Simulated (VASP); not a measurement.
A run of VASP 6.6.1 is set up as follows.

INCAR

```
PREC = Accurate
ENCUT = 520
EDIFF = 1E-6
ISMEAR = -1
SIGMA = 0.05
LREAL = False
LASPH = True
NELM = 100
ALGO = Normal
ISIF = 2
LWAVE = False
LCHARG = False
GGA = PE
NBANDS = 11
```

The input KPOINTS:

```
regular mesh
0
Gamma
  13 13 13
```

File POSCAR:

```
Ba
1.0
    3.9828154628      0.0000000000      0.0000000000
    0.0000000000      3.9828154628      0.0000000000
    0.0000000000      0.0000000000      3.9828154628
Ba
1
Direct
    0.0000000000      0.0000000000      0.0000000000
```

Potentials or basis: VASP PAW PBE potentials, release 64 (Ba_sv).

Launch:

```sh
$ cat potpaw_PBE.64/Ba_sv/POTCAR > POTCAR
$ mpirun -np 1 vasp_std > vasp.out
```

Q: Predict the pressure.

A: -0.1 GPa.

Timing: the PBE single point behind this took 35 s (wall time) on one MPI rank of Intel Xeon Platinum 8259CL (Skylake/Cascade Lake). The host was shared with other jobs, which can slow a run.
